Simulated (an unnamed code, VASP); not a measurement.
One calculation of Sn, two programs

```
CELL_PARAMETERS angstrom
3.18763 0.00000 0.00000
-1.59382 2.76057 0.00000
0.00000 0.00000 10.53907
ATOMIC_POSITIONS crystal
Sn 0.00000 0.00000 0.00000
Sn 0.00000 0.00000 0.50000
Sn 0.33333 0.66667 0.25000
Sn 0.66667 0.33333 0.75000
```

Alike in both runs: task single point; functional PBEsol; k mesh 12 × 12 × 4; occupations fermi-dirac, width 0.1 eV; no spin polarisation.

```csv
,VASP,unnamed code
version,VASP 6.6.1,unnamed code
potentials or method,"VASP PAW PBE potentials, release 64 (Sn_d)","plane waves (420 eV) with PAW, scalar-relativistic"
plane-wave cutoff (eV),520,420
valence electrons in the cell,56,56
```

```csv
,VASP,unnamed code,unnamed code less VASP
pressure (GPa),9.6,9.7,+0.07
"traceless stress, the component that is largest in VASP (GPa)",-0.43,-0.44,-0.004
```

VASP's potentials were made for PBE, not for PBEsol, and the unnamed code warns of the same on its side.
